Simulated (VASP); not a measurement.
Write the native input for VASP 6.6.1 that does the following.

```yaml
Task: single point
Functional: r2SCAN
Potentials_or_basis: VASP PAW PBE potentials, release 64 (Sr_sv, O)
Cutoff: 660 eV
k_mesh: 6 × 6 × 6
Occupations: gaussian, width 0.01 eV
Spin: non-collinear spin, zero start, spin-orbit coupling
Starting_moments: "[[0.0, 0.0, 0.0], [0.0, 0.0, 0.0]] μB"
Dipole_correction: no
Further_INCAR_settings: ALGO = Normal; EDIFF = 1e-06; NBANDS = 28
```

Crystal: SrO.

```
Sr O
1.0
     0.00000    2.58000    2.58000
     2.58000    0.00000    2.58000
     2.58000    2.58000    0.00000
Sr O
1 1
Cartesian
  0.0000 0.0000 0.0000
  2.5800 2.5800 2.5800
```

The input as run:

POSCAR

```
SrO
1.0
    0.0000000000      2.5800000000      2.5800000000
    2.5800000000      0.0000000000      2.5800000000
    2.5800000000      2.5800000000      0.0000000000
Sr O
1 1
Direct
    0.0000000000      0.0000000000      0.0000000000
    0.5000000000      0.5000000000      0.5000000000
```

INCAR.step1

```
SYSTEM = SrO
PREC = Accurate ; ENCUT = 660
ISMEAR = 0 ; SIGMA = 0.01
LREAL = .False. ; LASPH = .True.
NELM = 200 ; MAGMOM = 0 0 0 0 0 0
LSORBIT = .True. ; GGA_COMPAT = .False.
NBANDS = 28 ; GGA = PE
ALGO = Normal ; EDIFF = 1E-5
LWAVE = .True. ; LCHARG = .False.
```

INCAR.step2

```
SYSTEM = SrO
PREC = Accurate ; ENCUT = 660
EDIFF = 1E-6 ; ISMEAR = 0
SIGMA = 0.01 ; LREAL = .False.
LASPH = .True. ; NELM = 200
ALGO = Normal ; ISIF = 2
LWAVE = .False. ; LCHARG = .False.
MAGMOM = 0 0 0 0 0 0 ; LORBIT = 11
LSORBIT = .True. ; GGA_COMPAT = .False.
LORBMOM = .True. ; METAGGA = R2SCAN
LMIXTAU = .True. ; NBANDS = 28
ISTART = 1
```

KPOINTS

```
Automatic mesh
0
Gamma
  6 6 6
  0 0 0
```

Potentials or basis: VASP PAW PBE potentials, release 64 (Sr_sv, O).

Run with:

```bash
$ cat potpaw_PBE.64/Sr_sv/POTCAR potpaw_PBE.64/O/POTCAR > POTCAR
$ cp INCAR.step1 INCAR
$ mpirun -np 1 vasp_ncl > vasp.out
$ cp INCAR.step2 INCAR
$ mpirun -np 1 vasp_ncl > vasp.out
```

Results of the run:

| Quantity | Value |
| --- | --- |
| Pressure | 0.4 GPa |
| Net moment | 0.00 μB per cell |
| Valence electrons inside the program's atomic spheres | Sr 8.17; O 5.00 |

Caveat: the PAW data sets were made with another functional, which shifts forces and pressure a little.

It took 2.3 min on 1 thread of Intel Xeon 8481C (shared host), peak memory 0.37 GiB.
